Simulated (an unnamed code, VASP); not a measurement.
Cd3Se: VASP beside the unnamed code

```
CELL_PARAMETERS angstrom
-2.05447 2.05447 6.12739
2.05447 -2.05447 6.12739
2.05447 2.05447 -6.12739
ATOMIC_POSITIONS crystal
Cd 0.50000 0.50000 0.00000
Cd 0.25000 0.75000 0.50000
Cd 0.75000 0.25000 0.50000
Se 0.00000 0.00000 0.00000
```

Change from the starting cell: volume scaled by 1.02.

Alike in both runs: task single point; functional PBEsol; k mesh 9 × 9 × 9; occupations fermi-dirac, width 0.05 eV; no spin polarisation.

|  | VASP | unnamed code |
| --- | --- | --- |
| version | VASP 6.6.1 | unnamed code |
| potentials or method | VASP PAW PBE potentials, release 64 (Cd, Se), cutoff 520 eV | all-electron LAPW, scalar-relativistic |

The unnamed code gave:

| Quantity | Value |
| --- | --- |
| gap on the k mesh at the Fermi level (eV) | none |
| pressure (GPa) | -4.3 |
| traceless stress, the component that is largest in VASP (GPa) | 1.96 |

Problem. What did VASP give for the same quantities?

Solution. gap on the k mesh at the Fermi level (eV): none; pressure (GPa): -4.1; traceless stress, the component that is largest in VASP (GPa): 1.84.

VASP's potentials were made for PBE, not for PBEsol. A gap of «none» marks a metal or a gap that the smearing closes. The unnamed code ran all-electron here, and VASP with PAW potentials.

Time and hardware:

|  | VASP | unnamed code |
| --- | --- | --- |
| wall time | not given | 43 s |
| run on | 1 core | 2 threads |
| processor | AMD EPYC 9R45 (Zen 5) | Arm Neoverse V2 |
| launch command | `mpirun -np 1 vasp_std > vasp.out` | `dft run input.yaml --threads 2 --pin off --max-ram 8192MiB --backend cpu --events-out ev --progress --plain --runs-dir out` |

Each run was timed once on a host shared with other jobs, which can slow it. A run may also have computed things that aren't shown. The unnamed code was a development build.
